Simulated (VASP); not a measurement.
# KAcS2 (R-3m) in VASP: a series of runs, part 2 of 2

VASP 6.6.1. Earlier steps stand in the parts before.

### Step 3. Single point, PBEsol

This run uses another cell than the first one, of 30.22 Å³/atom.

File INCAR:

```
  ALGO = Normal
  EDIFF = 1E-6
  ENCUT = 520
  GGA = PS
  ISIF = 2
  ISMEAR = 0
  LASPH = True
  LCHARG = False
  LREAL = False
  LWAVE = False
  NBANDS = 24
  NELM = 100
  PREC = Accurate
  SIGMA = 0.05
```

File KPOINTS:

```
k-points
0
Gamma
  6 6 6
```

File POSCAR:

```
KAcS2
1.0
    2.1902267881      1.2645280257      7.2731097618
   -2.1902267881      1.2645280257      7.2731097618
    0.0000000000     -2.5290560514      7.2731097618
K Ac S
1 1 2
Direct
    0.5000000000      0.5000000000      0.5000000000
    0.0000000000      0.0000000000      0.0000000000
    0.2614671983      0.2614671983      0.2614671983
    0.7385328017      0.7385328017      0.7385328017
```

Potentials or basis: VASP PAW PBE potentials, release 64 (K_sv, Ac, S).

Launch:

```console
$ cat potpaw_PBE.64/K_sv/POTCAR potpaw_PBE.64/Ac/POTCAR potpaw_PBE.64/S/POTCAR > POTCAR
$ mpirun -np 1 vasp_std > vasp.out
```

OUTCAR:

```text
EDIFF = 1E-6
   ENCUT = 520
   GGA = PS
   ISIF = 2
   ISMEAR = 0
   LASPH = True
   LREAL = False
   NELM = 100
   PREC = Accurate

 ion  position               nearest neighbor table
   1  0.500  0.500  0.500-   3 3.27   3 3.27   4 3.27   4 3.27   3 3.27   4 3.27
   2  0.000  0.000  0.000-   4 2.98   4 2.98   3 2.98   3 2.98   4 2.98   3 2.98
   3  0.261  0.261  0.261-   2 2.98   2 2.98   2 2.98   1 3.27   1 3.27   1 3.27
   4  0.739  0.739  0.739-   2 2.98   2 2.98   2 2.98   1 3.27   1 3.27   1 3.27

  LATTYP: Found a trigonal (rhomboedric) cell.
 ALAT       =     7.7002759768
 COS(alpha) =     0.8381936402

  Lattice vectors:

 A1 = (   2.1902267881,   1.2645280257,   7.2731097618)
 A2 = (  -2.1902267881,   1.2645280257,   7.2731097618)
 A3 = (   0.0000000000,  -2.5290560514,   7.2731097618)

Analysis of symmetry for initial positions (statically):
=====================================================================
 Subroutine PRICEL returns:
 Original cell was already a primitive cell.

 Routine SETGRP: Setting up the symmetry group for a
 trigonal (rhombohedral) supercell.

 Subroutine GETGRP returns: Found 12 space group operations
 (whereof 12 operations were pure point group operations)
 out of a pool of 12 trial point group operations.

The static configuration has the point symmetry D_3d.

Analysis of symmetry for dynamics (positions and initial velocities):
=====================================================================
 Subroutine PRICEL returns:
 Original cell was already a primitive cell.

 Routine SETGRP: Setting up the symmetry group for a
 trigonal (rhombohedral) supercell.

 Subroutine GETGRP returns: Found 12 space group operations
 (whereof 12 operations were pure point group operations)
 out of a pool of 12 trial point group operations.

The dynamic configuration has the point symmetry D_3d.
[... 109 lines left out ...]
   ISIF   =      2    stress and relaxation
   ISYM   =      2    0-nonsym 1-usesym 2-fastsym
   POTIM  = 0.5000    time-step for ionic-motion
   TEBEG  =    0.0;   TEEND  =   0.0 temperature during run
   PSTRESS=    0.0 pullay stress
   NELECT =      32.0000    total number of electrons
   NUPDOWN=      -1.0000    fix difference up-down
   EMIN   =  10.00;   EMAX   =-10.00  energy-range for DOS
[... 5 lines left out ...]
     AMIX     =   0.40;   BMIX     =  1.00
     AMIX_MAG =   1.60;   BMIX_MAG =  1.00
  volume/ion in A,a.u.               =      30.22       203.90
  Fermi-wavevector in a.u.,A,eV,Ry     =   1.051224  1.986525 15.035410  1.105071
  Thomas-Fermi vector in A             =   2.186258
   LORBIT       =      0    0 simple, 1 ext, 2 COOP (PROOUT), +10 PAW based schemes
   GGA     = PS    functional components
   LHFCALC =     F    Hartree Fock is set to
   AEXX    =    0.0000 exact exchange contribution
   IVDW    =     0    specifies the selected vdW correction
   LEPSILON=     F    determine dielectric tensor
   LRPA    =     F    only Hartree local field effects (RPA)
 non-spin polarized calculation
 Gauss-broadening in eV      SIGMA  =   0.05
  energy-cutoff  :      520.00
  volume of cell :      120.86
 maximum number of plane-waves:      3276
 NGX is ok and might be reduce to    60
   NGX = 29   NGY = 29   NGZ = 29

 number of electron      32.0000001 magnetization

 Free energy of the ion-electron system (eV)
  ---------------------------------------------------
  ext. energy  EPLUGINS =         0.00000000
  ---------------------------------------------------
  free energy    TOTEN  =       -21.95853590 eV

  energy without entropy =      -21.95853590  energy(sigma->0) =      -21.95853590

 E-fermi :   2.2033     XC(G=0):  -8.8366

 val. band max:        1.9452283292   @ k =   0.0000   0.0000   0.0000
 cond. band min:       4.6836991817   @ k =   0.5000   0.5000   0.0000
 fundamental gap:      2.7384708526
 Fermi energy:         2.2033061297

 k-point     1 :       0.0000    0.0000    0.0000
  band No.  band energies     occupation
      1     -31.1208      2.00000
      2     -26.3752      2.00000
      3     -11.5522      2.00000
      4     -10.7683      2.00000
      5     -10.7683      2.00000
      6      -9.9693      2.00000
[... 637 lines left out ...]
     23       9.0689      0.00000
     24       9.4307      0.00000

 [... further k-points ...]
[... 5 lines left out ...]
  --------------------------------------------------------------------------------------
  -------------------------------------------------------------------------------------
  Total        0.0018934      0.0018934      0.0259883      0.0000000     -0.0000000      0.0000000
  in kB        0.0250988      0.0250988      0.3445087      0.0000000     -0.0000000      0.0000000
  external PRESSURE =       0.1315687 kB  Pullay stress =       0.0000000 kB

 VOLUME and BASIS-vectors are now :
 -----------------------------------------------------------------------------
  energy-cutoff  :      520.00
  volume of cell :      120.86
      direct lattice vectors                 reciprocal lattice vectors
     2.190226788  1.264528026  7.273109762     0.228286862  0.131801481  0.045830923
    -2.190226788  1.264528026  7.273109762    -0.228286862  0.131801481  0.045830923
     0.000000000 -2.529056051  7.273109762     0.000000000 -0.263602962  0.045830923

 POSITION                                       TOTAL-FORCE (eV/Angst)
 -----------------------------------------------------------------------------------
      0.00000      0.00000     10.90966         0.000000      0.000000      0.000000
      0.00000      0.00000      0.00000        -0.000000      0.000000      0.000000
      0.00000      0.00000      5.70504        -0.000000     -0.000000      0.004544
      0.00000      0.00000     16.11429        -0.000000      0.000000     -0.004544
 -----------------------------------------------------------------------------------
    total drift:                               -0.000000     -0.000000      0.000000

  FREE ENERGIE OF THE ION-ELECTRON SYSTEM (eV)
  ---------------------------------------------------
  free  energy   TOTEN  =       -21.9585359046 eV

  energy  without entropy=      -21.9585359046  energy(sigma->0) =      -21.95853590
```

OSZICAR:

```text
N       E                     dE             d eps       ncg     rms          rms(c)
DAV:   1     0.287271897986E+03    0.28727E+03   -0.12764E+04  1536   0.118E+03
DAV:   2     0.114003003777E+02   -0.27587E+03   -0.26543E+03  1760   0.302E+02
DAV:   3    -0.217627816801E+02   -0.33163E+02   -0.31613E+02  2704   0.967E+01
DAV:   4    -0.229207826045E+02   -0.11580E+01   -0.11540E+01  2232   0.186E+01
DAV:   5    -0.229948477592E+02   -0.74065E-01   -0.74036E-01  2760   0.433E+00    0.173E+01
DAV:   6    -0.219980140653E+02    0.99683E+00   -0.21813E+00  2048   0.705E+00    0.118E+01
DAV:   7    -0.219836354473E+02    0.14379E-01   -0.14236E+00  2224   0.534E+00    0.288E+00
DAV:   8    -0.219572460765E+02    0.26389E-01   -0.33283E-01  2096   0.276E+00    0.778E-01
DAV:   9    -0.219581524731E+02   -0.90640E-03   -0.31420E-02  2408   0.945E-01    0.266E-01
DAV:  10    -0.219582864683E+02   -0.13400E-03   -0.25556E-03  2424   0.270E-01    0.137E-01
DAV:  11    -0.219585611007E+02   -0.27463E-03   -0.86122E-04  2440   0.148E-01    0.866E-02
DAV:  12    -0.219585207793E+02    0.40321E-04   -0.13775E-04  2184   0.669E-02    0.436E-02
DAV:  13    -0.219585351796E+02   -0.14400E-04   -0.46145E-05  2432   0.323E-02    0.106E-02
DAV:  14    -0.219585359046E+02   -0.72507E-06   -0.24704E-06  1832   0.979E-03
   1 F= -.21958536E+02 E0= -.21958536E+02  d E =-.704070E-15
```

Run time: 4.2 min. Hardware: 1 thread of Intel Xeon Platinum 8259CL at 2.50GHz (Skylake/Cascade Lake), shared host; peak memory 0.57 GiB.

Results:

```
Free energy            : -21.9585 eV
Pressure               : 0.0 GPa
Largest force          : 0.005 eV/Å
Band gap on the k mesh : 2.74 eV (least direct gap 2.85 eV)
```

Forces on the atoms (eV/Å):
```
K    0.000  0.000  0.000
Ac   0.000  0.000  0.000
S    0.000  0.000  0.005
S    0.000  0.000 -0.005
```

Levels at points of the mesh, in eV from the valence-band top:
| k point | band 14 | band 15 | band 16 | band 17 | band 18 | band 19 |
| --- | --- | --- | --- | --- | --- | --- |
| (0.00, 0.00, 0.00) | -0.14 | 0.00 | 0.00 | 3.59 | 4.16 | 4.16 |
| (0.50, 0.00, 0.00) | -0.74 | -0.35 | -0.17 | 3.32 | 4.97 | 5.81 |
| (0.50, 0.50, 0.00) | -0.57 | -0.19 | -0.11 | 2.74 | 5.20 | 5.66 |
| (0.50, 0.50, 0.50) | -0.92 | -0.13 | -0.13 | 4.11 | 4.31 | 4.31 |

Caveat: the PAW data sets were made with another functional, which shifts forces and pressure a little; spin-orbit coupling is left out, which moves the levels of the heavy elements.
